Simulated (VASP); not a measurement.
Write the native input for VASP 6.6.1 that does the following.

```yaml
Task: single point
Functional: PBE
Potentials_or_basis: VASP PAW PBE potentials, release 64 (Ta_pv, Te, Se)
Cutoff: 400 eV
k_mesh: 12 × 12 × 1
Occupations: fermi-dirac, width 0.15 eV
Spin: no spin polarisation
Dipole_correction: yes
Further_INCAR_settings: ALGO = Normal; EDIFF = 1e-06; NBANDS = 18; NELMDL = -8
```

The structure of TaTeSe lies in POSCAR:

```
TaTeSe
1.0
    3.5886383023     -0.0000003002      0.0000000000
   -1.7943188912      3.1078520849      0.0000000000
    0.0000000000      0.0000000000     30.7681902400
Ta Te Se
1 1 1
Direct
    0.6666666667      0.3333333333      0.2917431989
    0.3333333333      0.6666666667      0.3537514332
    0.3333333333      0.6666666667      0.2401423998
```

The input as run:

INCAR

```
SYSTEM = TaTeSe
PREC     = Accurate       ! precision mode
ENCUT    = 400            ! plane-wave cutoff, eV
EDIFF    = 1E-6           ! SCF threshold, eV
ISMEAR   = -1             ! smearing method
SIGMA    = 0.15           ! smearing width, eV
LREAL    = .False.        ! projectors in reciprocal space
LASPH    = .True.         ! aspherical terms in the spheres
NELM     = 120            ! most SCF steps
ALGO     = Normal         ! electronic algorithm
ISIF     = 2              ! what is computed and relaxed
LWAVE    = .False.        ! write WAVECAR
LCHARG   = .True.         ! write CHGCAR
LDIPOL   = .True.       
IDIPOL   = 3            
DIPOL    = 0.5 0.5 0.295
GGA      = PE             ! functional
LELF     = .True.         ! ELF
LVHAR    = .True.       
LVACPOTAV= .True.       
NBANDS   = 18             ! bands
GGA_COMPAT= .False.      
NELMDL   = -8
```

KPOINTS

```
Automatic mesh
0
Gamma
  12 12 1
  0 0 0
```

Potentials or basis: VASP PAW PBE potentials, release 64 (Ta_pv, Te, Se).

The run is started by

```sh
$ cat potpaw_PBE.64/Ta_pv/POTCAR potpaw_PBE.64/Te/POTCAR potpaw_PBE.64/Se/POTCAR > POTCAR
$ mpirun -np 1 vasp_std > vasp.out
```

It gave:

```json
{
 "Largest force": "0.081 eV/Å",
 "Band gap on the k mesh": "zero (an odd number of electrons rules out a gap without spin polarisation)"
}
```

Caveat: spin-orbit coupling is left out, which moves the levels of the heavy elements; an odd number of electrons without spin polarisation forces a metal; a magnetic or distorted state may lie lower.

Run time: 3.3 min on 1 thread of Intel Xeon 8481C, on a shared host, peak memory 0.37 GiB.
